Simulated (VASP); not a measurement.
Runs of VASP 6.6.1 on InSb3. The structure is that of space group Fm-3m (No. 225), or close to it. The cells are those of the table. 

```csv
level,cell,cutoff (eV),gap on the mesh (eV),pressure (GPa)
PBE+D3(BJ),"a = 5.442 Å, angles 60.0°, 4 atoms",520,none,-4.6
r2SCAN+D3(BJ),"a = 5.442 Å, angles 60.0°, 4 atoms",520,none,(b)
PBE+D3(BJ),"a = 5.052 Å, angles 60.0°, 4 atoms",520,none,(a)
PBE+D3(BJ),"a = 5.375 Å, angles 60.0°, 4 atoms",520,none,(c)
PBE+D3(BJ),"a = 5.324 Å, angles 60.0°, 4 atoms",520,none,-1.8
PBE+D3(BJ),"a = 5.366 Å, angles 60.0°, 4 atoms",500,none,-2.9
PBE+D3(BJ),"a = 5.219 Å, angles 60.0°, 4 atoms",520,none,1.9
PBE+D3(BJ),"a = 5.109 Å, angles 60.0°, 4 atoms",520,none,7.1
```

Alike in all rows: task single point; potentials or basis VASP PAW PBE potentials, release 64 (In_d, Sb); no spin polarisation; k mesh 10 × 10 × 10; smearing gaussian 0.1 eV.

Q: Fill in the values left out.

A: (a) 10.4; (b) -4.2; (c) -3.2.

Caveats: spin-orbit coupling is left out, which moves the levels of the heavy elements; the cell stands under tension (at least some runs); the cell stands under pressure (at least some runs); the PAW data sets were made with another functional, which shifts forces and pressure a little (at least some runs).

A k mesh can miss the band edges, and the runs leave out spin-orbit coupling on In, Sb.

A gap of «none» marks levels without a gap at the run's occupations.

Wall time of the runs with 4 atoms in the input: PBE+D3(BJ) single point (7 runs), 67 to 93 s each; r2SCAN+D3(BJ) single point, 6.3 min. They ran on one MPI rank of Intel Xeon 8481C or Intel Xeon Platinum 8259CL (Skylake/Cascade Lake). Launch command: `mpirun -np 1 vasp_std > vasp.out`. Each time covers all that its run computed. The hosts were shared with other jobs.
